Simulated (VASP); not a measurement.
# CoO (R3m) in VASP: a series of runs, part 2 of 2

VASP 6.6.1.

### 3 Single point, PBE

This run uses another cell than the first one, of 11.41 Å³/atom.

The input, INCAR:

```
SYSTEM = CoO
  ALGO = Normal
  EDIFF = 1E-6
  ENCUT = 520
  GGA = PE
  ISIF = 2
  ISMEAR = 0
  LASPH = .TRUE.
  LCHARG = .FALSE.
  LREAL = .FALSE.
  LWAVE = .FALSE.
  NBANDS = 23
  NELM = 100
  PREC = Accurate
  SIGMA = 0.01
```

The input, KPOINTS:

```
k-points
0
G
  12 12 12
  0 0 0
```

The input, POSCAR:

```
CoO
1.0
    1.6022198417      0.9250420569      5.1329417806
   -1.6022198417      0.9250420569      5.1329417806
    0.0000000000     -1.8500841138      5.1329417806
Co O
2 2
Direct
    0.9994877300      0.9994877300      0.9994877300
    0.4994905900      0.4994905900      0.4994905900
    0.3754955300      0.3754955300      0.3754955300
    0.8755255000      0.8755255000      0.8755255000
```

Potentials or basis: VASP PAW PBE potentials, release 64 (Co, O).

On the command line:

```
> cat potpaw_PBE.64/Co/POTCAR potpaw_PBE.64/O/POTCAR > POTCAR
> mpirun -np 1 vasp_std > vasp.out
```

It took 7.8 min on 1 thread of Intel Xeon Platinum 8488C (Sapphire Rapids), shared host; peak memory 0.36 GiB.

It converged, with:

* Free energy: -25.9808 eV
* Pressure: -14.1 GPa
* Largest force: 0.199 eV/Å
* Band gap on the k mesh: zero (bands 15 and 16 overlap by 1.27 eV)

Forces in eV/Å, atoms in the order of the input:
```
Co   0.000  0.000  0.199
Co   0.000  0.000  0.196
O    0.000  0.000 -0.195
O    0.000  0.000 -0.199
```

Stress tensor (GPa, compression positive):
```
-14.95   0.00   0.00
  0.00 -14.95   0.00
  0.00   0.00 -12.32
```

Levels at points of the mesh, in eV from the Fermi level:
```tsv
k point	band 12	band 13	band 14	band 15	band 16	band 17	band 18	band 19
(0.00, 0.00, 0.00)	-1.12	-1.12	0.19	0.31	0.31	1.20	1.20	1.29
(0.50, 0.00, 0.00)	-1.07	-0.98	-0.98	0.04	0.04	0.09	0.09	5.92
(0.50, 0.50, 0.00)	-1.09	-0.92	-0.77	-0.48	-0.40	0.41	0.45	5.57
(0.50, 0.50, 0.50)	-1.33	-0.06	-0.06	0.87	0.87	0.87	0.87	2.73
```

Caveat: the cell stands under tension; the run has no spin polarisation; semilocal functionals often make such compounds metallic where correlation or magnetic order opens a gap, which also shifts bond lengths.

### 4 Single point, PBE, collinear spin, zero start

This run uses another cell than the first one, of 11.41 Å³/atom.

The input, INCAR:

```
SYSTEM = CoO
PREC = Accurate
ENCUT = 520
EDIFF = 1E-7
ISMEAR = 0
SIGMA = 0.01
LREAL = .FALSE.
LASPH = .TRUE.
NELM = 150
ALGO = Normal
ISIF = 2
LWAVE = .FALSE.
LCHARG = .FALSE.
ISPIN = 2
MAGMOM = 0 0 0 0
LORBIT = 11
NUPDOWN = 0.0
LMAXMIX = 4
GGA = PE
NBANDS = 27
```

The input, KPOINTS:

```
regular mesh
0
G
  12 12 12
  0 0 0
```

POSCAR is that of step 3.

Potentials or basis: VASP PAW PBE potentials, release 64 (Co, O).

On the command line:

```
> cat potpaw_PBE.64/Co/POTCAR potpaw_PBE.64/O/POTCAR > POTCAR
> mpirun -np 1 vasp_std > vasp.out
```

OUTCAR:

```text
SYSTEM = CoO
   PREC = Accurate
   ENCUT = 520
   EDIFF = 1E-7
   ISMEAR = 0
   LREAL = .FALSE.
   LASPH = .TRUE.
   NELM = 150
   ISIF = 2
   ISPIN = 2
   LORBIT = 11
   NUPDOWN = 0.0
   GGA = PE

 ion  position               nearest neighbor table
   1  0.999  0.999  0.999-   4 1.91   3 1.96   3 1.96   3 1.96
   2  0.499  0.499  0.499-   3 1.91   4 1.96   4 1.96   4 1.96
   3  0.375  0.375  0.375-   2 1.91   1 1.96   1 1.96   1 1.96
   4  0.876  0.876  0.876-   1 1.91   2 1.96   2 1.96   2 1.96

  LATTYP: Found a trigonal (rhomboedric) cell.
 ALAT       =     5.4561802162
 COS(alpha) =     0.8275366594

  Lattice vectors:

 A1 = (   1.6022198417,   0.9250420569,   5.1329417806)
 A2 = (  -1.6022198417,   0.9250420569,   5.1329417806)
 A3 = (   0.0000000000,  -1.8500841138,   5.1329417806)

Analysis of symmetry for initial positions (statically):
=====================================================================
 Subroutine PRICEL returns:
 Original cell was already a primitive cell.

[... 1647 lines left out ...]
  FORCE on cell =-STRESS in cart. coord.  units (eV):
  Direction    XX          YY          ZZ          XY          YZ          ZX
  --------------------------------------------------------------------------------------
  -------------------------------------------------------------------------------------
  Total       -4.2583417     -4.2583417     -3.5072273      0.0000000     -0.0000000     -0.0000000
  in kB     -149.4685830   -149.4685830   -123.1043292      0.0000000     -0.0000000     -0.0000000
  external PRESSURE =    -140.6804984 kB  Pullay stress =       0.0000000 kB

 VOLUME and BASIS-vectors are now :
 -----------------------------------------------------------------------------
  energy-cutoff  :      520.00
  volume of cell :       45.65
      direct lattice vectors                 reciprocal lattice vectors
     1.602219842  0.925042057  5.132941781     0.312067038  0.180171988  0.064940018
    -1.602219842  0.925042057  5.132941781    -0.312067038  0.180171988  0.064940018
     0.000000000 -1.850084114  5.132941781     0.000000000 -0.360343977  0.064940018

 POSITION                                       TOTAL-FORCE (eV/Angst)
 -----------------------------------------------------------------------------------
      0.00000      0.00000     15.39094         0.000000      0.000000      0.198918
      0.00000      0.00000      7.69157         0.000000      0.000000      0.195695
      0.00000      0.00000      5.78219         0.000000      0.000000     -0.195509
      0.00000      0.00000     13.48206         0.000000      0.000000     -0.199105
 -----------------------------------------------------------------------------------
    total drift:                                0.000000     -0.000000     -0.000338

  FREE ENERGIE OF THE ION-ELECTRON SYSTEM (eV)
  ---------------------------------------------------
  free  energy   TOTEN  =       -25.9808180071 eV

  energy  without entropy=      -25.9806004901  energy(sigma->0) =      -25.98070925

 total charge

# of ion       s       p       d       tot
------------------------------------------
    1        0.330   0.424   7.316   8.070
    2        0.330   0.424   7.316   8.070
    3        1.563   3.372   0.000   4.935
    4        1.563   3.372   0.000   4.935
--------------------------------------------------
tot          3.786   7.593  14.633  26.011

 magnetization (x)

# of ion       s       p       d       tot
------------------------------------------
    1       -0.000  -0.000  -0.000  -0.000
    2        0.000   0.000   0.000   0.000
    3       -0.000  -0.000   0.000  -0.000
    4        0.000   0.000   0.000   0.000
--------------------------------------------------
tot         -0.000  -0.000   0.000  -0.000
```

Run time: 19 min. Hardware: 1 thread of Intel Xeon Platinum 8488C (Sapphire Rapids), shared host; peak memory 0.54 GiB.

Results:

```
Free energy                                           : -25.9808 eV
Pressure                                              : -14.1 GPa
Largest force                                         : 0.199 eV/Å
Net moment                                            : 0.00 μB per cell
Valence electrons inside the program's atomic spheres : Co 8.07; O 4.93
```

Forces on the atoms (eV/Å):
```
Co   0.000  0.000  0.199
Co   0.000  0.000  0.196
O    0.000  0.000 -0.196
O    0.000  0.000 -0.199
```

Caveat: the cell stands under tension; the total moment is fixed, so each spin has its own Fermi level.
